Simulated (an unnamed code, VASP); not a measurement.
## One calculation of ZrO2, two programs

```
Zr O
1.0
     0.06948    2.61152    2.61152
     2.61152    0.06948    2.61152
     2.61152    2.61152    0.06948
Zr O
1 2
Direct
  0.00000 0.00000 0.00000
  0.24879 0.24879 0.24879
  0.75121 0.75121 0.75121
```

Alike in both runs: functional PBEsol; k mesh 8 × 8 × 8; occupations gaussian, width 0.05 eV; no spin polarisation.

The unnamed code relaxed the structure, and its values are those at the end. VASP's run is a single point on that final structure, the one shown.

|  | VASP | unnamed code |
| --- | --- | --- |
| version | VASP 6.6.1 | unnamed code |
| potentials or method | VASP PAW PBE potentials, release 64 (Zr_sv, O), cutoff 600 eV | scalar-relativistic, plane waves, PAW |
| valence electrons in the cell | 24 | 24 |

```csv
,VASP,unnamed code,unnamed code less VASP
gap on the k mesh at the Fermi level (eV),3.20,3.20,+0.005
least direct gap on the mesh (eV),3.59,3.59,+0.003
pressure (GPa),-11.5,-11.6,-0.16
```

VASP's potentials were made for PBE, not for PBEsol. The functional is the same, so the differences come from potentials, cutoffs and numerics. The unnamed code's warnings: stress scf threshold loose.

Cost of the runs:

- unnamed code: 15 s of wall time on 1 thread of an Arm Neoverse N1, started by `dft run input.yaml --threads 1 --pin off --max-ram 2048MiB --backend cpu --events-out ev --progress --plain --runs-dir out`.

Each time is that of a single run on a shared host, so it is rough. The unnamed code's time covers its whole relaxation, of 3 steps. The unnamed code was a development build. These times show the scale of the cost.
